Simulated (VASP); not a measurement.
# Pd: single point with PBEsol

The system is Pd.

```xyz
1
Lattice="1.3694 0.7907 2.2359 -1.3694 0.7907 2.2359 0.0000 -1.5813 2.2359" Properties=species:S:1:pos:R:3 pbc="T T T"
Pd    0.0000    0.0000    0.0000
```

* Program: VASP 6.6.1
* Task: single point
* Functional: PBEsol
* Potentials or basis: VASP PAW PBE potentials, release 64 (Pd)
* Cutoff: 500 eV
* k mesh: 9 × 9 × 9
* Occupations: gaussian, width 0.1 eV
* Spin: no spin polarisation
* Dipole correction: no
* Further INCAR settings: ALGO = Normal; EDIFF = 1e-06; NBANDS = 11

```
Pressure               : -0.3 GPa
Band gap on the k mesh : zero (band 5 reaches 10.07 eV, above the bottom of band 6 at 8.55 eV)
```

Levels at points of the mesh, in eV from the Fermi level:
```
           k point  band 3  band 4  band 5  band 6  band 7  band 8
(0.00, 0.00, 0.00)   -2.91   -2.90   -1.23   -1.23   17.17   22.03
```

It took 10 s on 1 thread of Intel Xeon 6975P-C, with other jobs on the host, peak memory 0.13 GiB.

Caveat: the PAW data sets were made with another functional, which shifts forces and pressure a little.
